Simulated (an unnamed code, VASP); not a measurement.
## FeSi2 in VASP and in the unnamed code

```
Fe Si
1.0
    -2.69000    0.00000   -5.08000
     0.00000   -2.69000    0.00000
    -2.69000    0.00000    5.08000
Fe Si
2 4
Cartesian
  0.0000 0.0000 0.0000
  -2.6900 0.0000 0.0000
  -4.0350 -1.3450 1.3716
  -1.3450 -1.3450 1.3716
  -4.0350 -1.3450 -1.3716
  -1.3450 -1.3450 -1.3716
```

Alike in both runs: task single point; functional r2SCAN; k mesh 4 × 7 × 4; occupations fermi-dirac, width 0.05 eV; collinear spin.

|  | VASP | unnamed code |
| --- | --- | --- |
| version | VASP 6.6.1 | unnamed code |
| potentials or method | VASP PAW PBE potentials, release 64 (Fe, Si) | PAW, plane waves, scalar-relativistic |
| plane-wave cutoff (eV) | 520 | 500 |
| valence electrons in the cell | 32 | 48 |

VASP gave:

```
pressure (GPa)                                                : 0.4
traceless stress, the component that is largest in VASP (GPa) : 1.14
rms of the force components (eV/Å)                            : 0.061
net moment per atom (μB)                                      : 0.05
size of the moment on the site where the two differ most (μB) : 0.18
```

Q: Which values does the unnamed code return?

A: Pressure (GPa): 0.3; traceless stress, the component that is largest in VASP (GPa): 1.33; rms of the force components (eV/Å): 0.046; net moment per atom (μB): 0.05; size of the moment on the site where the two differ most (μB): 0.19.

VASP's potentials were made for PBE, not for r2SCAN. Site moments also hang on the region over which each program counts them. Atom by atom the forces differ by 0.015 eV/Å (rms over components). With one functional, cell and mesh, what is left measures potentials, basis and numerics. VASP's potentials hold 32 valence electrons a cell and the unnamed code's 48, so a difference there can come from the potentials and not from the codes. The unnamed code's warnings: seeded moment not kept, stability check not made.
